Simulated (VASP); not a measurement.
# La2O3 (P-3m1) in VASP: a series of runs, part 2 of 2

VASP 6.6.1. Earlier steps stand in the parts before.

### Step 3. Relaxation of cell and atoms, PBE

This run uses another cell than the first one, of 16.36 Å³/atom.

INCAR

```
  PREC = Accurate
  ENCUT = 600
  EDIFF = 1E-7
  ISMEAR = 0
  SIGMA = 0.01
  LREAL = False
  LASPH = True
  NELM = 200
  ALGO = Normal
  ISIF = 3
  LWAVE = False
  LCHARG = False
  GGA = PE
  IBRION = 2
  NSW = 80
  EDIFFG = -0.05
  GGA_COMPAT = False
  NELMIN = 4
  LMAXMIX = 6
```

KPOINTS

```
Automatic mesh
0
Gamma
  6 6 4
```

POSCAR

```
La2O3
1.0
    3.9307780000      0.0000000000      0.0000000000
   -1.9653890000      3.4041536046      0.0000000000
    0.0000000000      0.0000000000      6.1119540000
La O
2 3
Direct
    0.6666666667      0.3333333333      0.7537640000
    0.3333333333      0.6666666667      0.2462360000
    0.6666666667      0.3333333333      0.3541090000
    0.3333333333      0.6666666667      0.6458910000
    0.0000000000      0.0000000000      0.0000000000
```

Potentials or basis: VASP PAW PBE potentials, release 64 (La, O).

Command:

```
cat potpaw_PBE.64/La/POTCAR potpaw_PBE.64/O/POTCAR > POTCAR
mpirun -np 1 vasp_std > vasp.out
```

OUTCAR:

```text
PREC = Accurate
   ENCUT = 600
   EDIFF = 1E-7
   ISMEAR = 0
   LREAL = False
   LASPH = True
   NELM = 200
   ISIF = 3
   GGA = PE
   IBRION = 2
   NSW = 80
   EDIFFG = -0.05
   NELMIN = 4

 ion  position               nearest neighbor table
   1  0.667  0.333  0.754-   4 2.36   4 2.36   4 2.36   3 2.44   5 2.72   5 2.72   5 2.72
   2  0.333  0.667  0.246-   3 2.36   3 2.36   3 2.36   4 2.44   5 2.72   5 2.72   5 2.72
   3  0.667  0.333  0.354-   2 2.36   2 2.36   2 2.36   1 2.44
   4  0.333  0.667  0.646-   1 2.36   1 2.36   1 2.36   2 2.44
   5  0.000  0.000  0.000-   1 2.72   2 2.72   2 2.72   1 2.72   1 2.72   2 2.72

  LATTYP: Found a hexagonal cell.
 ALAT       =     3.9307780000
 C/A-ratio  =     1.5548967660

  Lattice vectors:

 A1 = (   3.9307780000,   0.0000000000,   0.0000000000)
 A2 = (  -1.9653890000,   3.4041536046,   0.0000000000)
 A3 = (   0.0000000000,   0.0000000000,   6.1119540000)

Analysis of symmetry for initial positions (statically):
=====================================================================
 Subroutine PRICEL returns:
 Original cell was already a primitive cell.

 Routine SETGRP: Setting up the symmetry group for a
 hexagonal supercell.

 Subroutine GETGRP returns: Found 12 space group operations
 (whereof 12 operations were pure point group operations)
 out of a pool of 24 trial point group operations.

The static configuration has the point symmetry D_3d.

Analysis of symmetry for dynamics (positions and initial velocities):
=====================================================================
 Subroutine PRICEL returns:
 Original cell was already a primitive cell.

 Routine SETGRP: Setting up the symmetry group for a
 hexagonal supercell.

 Subroutine GETGRP returns: Found 12 space group operations
 (whereof 12 operations were pure point group operations)
 out of a pool of 24 trial point group operations.

The dynamic configuration has the point symmetry D_3d.

[... 110 lines left out ...]
   ISYM   =      2    0-nonsym 1-usesym 2-fastsym
   POTIM  = 0.5000    time-step for ionic-motion
   TEBEG  =    0.0;   TEEND  =   0.0 temperature during run
   PSTRESS=    0.0 pullay stress
   NELECT =      40.0000    total number of electrons
   NUPDOWN=      -1.0000    fix difference up-down
   EMIN   =  10.00;   EMAX   =-10.00  energy-range for DOS
   EFERMI =   0.00;   METHOD = LEGACY
   ISMEAR =     0;   SIGMA  =   0.01  broadening in eV -4-tet -1-fermi 0-gaus
   EFERMI_NEDOS =   21; number of points for ismear=-14 and -15
   IALGO  =     38    algorithm
   IMIX   =      4    mixing-type and parameters
     AMIX     =   0.40;   BMIX     =  1.00
     AMIX_MAG =   1.60;   BMIX_MAG =  1.00
  volume/ion in A,a.u.               =      16.36       110.38
  Fermi-wavevector in a.u.,A,eV,Ry     =   1.289849  2.437461 22.636159  1.663711
  Thomas-Fermi vector in A             =   2.421717
   LORBIT       =      0    0 simple, 1 ext, 2 COOP (PROOUT), +10 PAW based schemes
   GGA     = PE    functional components
   LHFCALC =     F    Hartree Fock is set to
   AEXX    =    0.0000 exact exchange contribution
   IVDW    =     0    specifies the selected vdW correction
   LEPSILON=     F    determine dielectric tensor
   LRPA    =     F    only Hartree local field effects (RPA)
 conjugate gradient relaxation of ions
 non-spin polarized calculation
 Gauss-broadening in eV      SIGMA  =   0.01
  energy-cutoff  :      600.00
  volume of cell :       81.78
 maximum number of plane-waves:      2743
   NGX = 15   NGY = 15   NGZ = 25

--------------------------------------- Ionic step        1  -------------------------------------------

 number of electron      40.0000000 magnetization

 Free energy of the ion-electron system (eV)
  ---------------------------------------------------
  ext. energy  EPLUGINS =         0.00000000
  ---------------------------------------------------
  free energy    TOTEN  =       -41.82520128 eV

  energy without entropy =      -41.82520128  energy(sigma->0) =      -41.82520128

------------------------ aborting loop because EDIFF is reached ----------------------------------------

  FORCE on cell =-STRESS in cart. coord.  units (eV):
  Direction    XX          YY          ZZ          XY          YZ          ZX
  --------------------------------------------------------------------------------------
  -------------------------------------------------------------------------------------
  Total        0.6909794      0.6909794      0.8611440      0.0000000      0.0000000      0.0000000
  in kB       13.5365485     13.5365485     16.8701378      0.0000000      0.0000000      0.0000000
  external PRESSURE =      14.6477450 kB  Pullay stress =       0.0000000 kB
[... 104 lines left out ...]
--------------------------------------- Ionic step        4  -------------------------------------------

 number of electron      39.9999999 magnetization

 Free energy of the ion-electron system (eV)
  ---------------------------------------------------
  ext. energy  EPLUGINS =         0.00000000
  ---------------------------------------------------
  free energy    TOTEN  =       -41.83041069 eV

  energy without entropy =      -41.83041069  energy(sigma->0) =      -41.83041069

 E-fermi :   5.9030     XC(G=0): -10.4090

 val. band max:        5.8541259927   @ k =   0.5000   0.0000   0.5000
 cond. band min:       9.7029702378   @ k =   0.5000   0.0000   0.0000
 fundamental gap:      3.8488442451
 Fermi energy:         5.9030297689

 k-point     1 :       0.0000    0.0000    0.0000
  band No.  band energies     occupation
      1     -24.0049      2.00000
      2     -23.7777      2.00000
      3     -11.0378      2.00000
      4      -9.8138      2.00000
      5      -9.3568      2.00000
      6      -7.4719      2.00000
[... 669 lines left out ...]
  FREE ENERGIE OF THE ION-ELECTRON SYSTEM (eV)
  ---------------------------------------------------
  free  energy   TOTEN  =       -41.8304106870 eV

  energy  without entropy=      -41.8304106870  energy(sigma->0) =      -41.83041069

 reached required accuracy - stopping structural energy minimisation
```

OSZICAR:

```text
N       E                     dE             d eps       ncg     rms          rms(c)
DAV:   1     0.493355931230E+03    0.49336E+03   -0.17153E+04  1168   0.284E+03
DAV:   2     0.104045518924E+03   -0.38931E+03   -0.38340E+03  1680   0.417E+02
DAV:   3    -0.269564493178E+02   -0.13100E+03   -0.12823E+03  2152   0.235E+02
[... 46 lines left out ...]
DAV:   5    -0.418304122836E+02   -0.12429E-05   -0.38137E-05  2048   0.485E-02    0.108E-02
DAV:   6    -0.418304117720E+02    0.51154E-06   -0.22123E-05  2048   0.381E-02    0.705E-03
DAV:   7    -0.418304108294E+02    0.94267E-06   -0.30769E-06  1848   0.157E-02    0.369E-03
DAV:   8    -0.418304106829E+02    0.14648E-06   -0.22705E-06  1752   0.106E-02    0.821E-04
DAV:   9    -0.418304106870E+02   -0.41009E-08   -0.14598E-07   968   0.517E-03
   4 F= -.41830411E+02 E0= -.41830411E+02  d E =-.877624E-03
```

Wall time 7 min (1 thread of Intel Xeon 8481C, shared host); peak memory 0.26 GiB.

Results:

```
Free energy                           : -41.8304 eV
Relaxed volume                        : 16.57 Å³/atom
Relaxed cell                          : a = 3.943 Å, b = 3.943 Å, c = 6.153 Å, α = 90.00°, β = 90.00°, γ = 120.00°
Space group after relaxing (to 0.1 Å) : P-3m1 (No. 164)
Energy gained by relaxing             : 1.0 meV/atom
Ionic steps                           : 4
Pressure after relaxing               : 0.0 GPa
Largest force after relaxing          : 0.018 eV/Å
Band gap on the k mesh                : 3.85 eV (least direct gap 3.98 eV)
```

Forces on the atoms (eV/Å):
```
La   0.000  0.000 -0.018
La   0.000  0.000  0.018
O    0.000  0.000  0.010
O    0.000  0.000 -0.010
O    0.000  0.000  0.000
```

The path:
```
step  energy change (eV)  largest force (eV/Å)  pressure (GPa)  volume (Å³)
   1              0.0000                0.0119            1.46        81.78
   2             -0.0010                0.1560           -1.29        83.57
   3             -0.0043                0.0844           -0.04        82.73
   4             -0.0052                0.0180           -0.02        82.83
```

Final structure:
```
CELL_PARAMETERS angstrom
3.94252 0.00000 0.00000
-1.97126 3.41432 0.00000
0.00000 0.00000 6.15322
ATOMIC_POSITIONS crystal
La 0.66667 0.33333 0.75317
La 0.33333 0.66667 0.24683
O 0.66667 0.33333 0.35391
O 0.33333 0.66667 0.64609
O 0.00000 0.00000 0.00000
```

Levels at points of the mesh, in eV from the valence-band top:
```tsv
k point	band 17	band 18	band 19	band 20	band 21	band 22	band 23	band 24
(0.00, 0.00, 0.00)	-1.62	-0.36	-0.36	-0.10	4.27	4.59	4.59	5.09
(0.50, 0.00, 0.00)	-0.73	-0.66	-0.41	-0.29	3.85	4.67	5.11	5.15
(0.00, 0.00, 0.50)	-0.99	-0.75	-0.27	-0.27	4.66	4.71	4.71	4.90
(0.50, 0.00, 0.50)	-0.96	-0.68	-0.37	0.00	4.38	4.59	5.01	5.14
```

Caveat: spin-orbit coupling is left out, which moves the levels of the heavy elements.
